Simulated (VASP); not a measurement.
Write the native input for VASP 6.6.1 that does the following.

```yaml
Task: single point
Functional: PBE
Potentials_or_basis: VASP PAW PBE potentials, release 64 (Al, P)
Cutoff: 400 eV
k_mesh: 9 × 9 × 1
Occupations: gaussian, width 0.02 eV
Spin: no spin polarisation
Dipole_correction: yes
Further_INCAR_settings: ALGO = Normal; EDIFF = 1e-06; NBANDS = 11; NELMDL = -8
```

The structure of AlP lies in POSCAR:

```
AlP
1.0
    4.0100000000      0.0000000000      0.0000000000
   -2.0050000000      3.4727618692      0.0000000000
    0.0000000000      0.0000000000     28.0000000000
Al P
1 1
Direct
    0.3333333333      0.6666666667      0.5178571429
    0.6666666667      0.3333333333      0.4821428571
```

These files were run (other wordings do the same):

INCAR

```
PREC = Accurate
ENCUT = 400
EDIFF = 1E-6
ISMEAR = 0
SIGMA = 0.02
LREAL = F
LASPH = T
NELM = 120
ALGO = Normal
ISIF = 2
LWAVE = F
LCHARG = T
LDIPOL = T
IDIPOL = 3
DIPOL = 0.5 0.5 0.500
GGA = PE
LELF = T
LVHAR = T
LVACPOTAV = T
NBANDS = 11
GGA_COMPAT = F
NELMDL = -8
```

KPOINTS

```
regular mesh
0
Gamma
  9 9 1
```

Potentials or basis: VASP PAW PBE potentials, release 64 (Al, P).

Command:

```bash
$ cat potpaw_PBE.64/Al/POTCAR potpaw_PBE.64/P/POTCAR > POTCAR
$ mpirun -np 1 vasp_std > vasp.out
```

It gave:

```
Largest force          : 2.475 eV/Å
Band gap on the k mesh : 0.95 eV (least direct gap 1.22 eV)
```

Wall time 2.4 min on 1 thread of Intel Xeon 8481C, on a shared host, peak memory 0.37 GiB.
